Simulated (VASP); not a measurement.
Crystal: MgSe.

```
CELL_PARAMETERS angstrom
0.00000 2.98859 2.98859
2.98859 0.00000 2.98859
2.98859 2.98859 0.00000
ATOMIC_POSITIONS crystal
Se 0.75000 0.75000 0.75000
Mg 0.00000 0.00000 0.00000
```

Base run:

```yaml
Program: VASP 6.6.1
Functional: HSE06
Potentials_or_basis: VASP PAW PBE potentials, release 64 (Se, Mg)
Cutoff: 520 eV
k_mesh: 6 × 6 × 6
Occupations: fermi-dirac, width 0.05 eV
Spin: no spin polarisation
```

Its results: band gap on the k mesh 3.53 eV; pressure -0.8 GPa.

Q: The run is repeated on the same cell with these changes: functional from HSE06 to PBE0; k mesh from 6 × 6 × 6 to 4 × 4 × 4. What comes out?

A: Band gap on the k mesh 4.25 eV; pressure -0.8 GPa.

Several settings changed at once.

Caveats: some runs use coarse meshes; the PAW data sets were made with another functional, which shifts forces and pressure a little.

Wall time of the runs with 2 atoms in the input: PBE0 single point, 47 s on one MPI rank of Intel Xeon 6975P-C (Granite Rapids); HSE06 single point, 18 min on one MPI rank of virtual AMD Turin. Each time covers all that its run computed. The hosts were shared, so the times are rough.
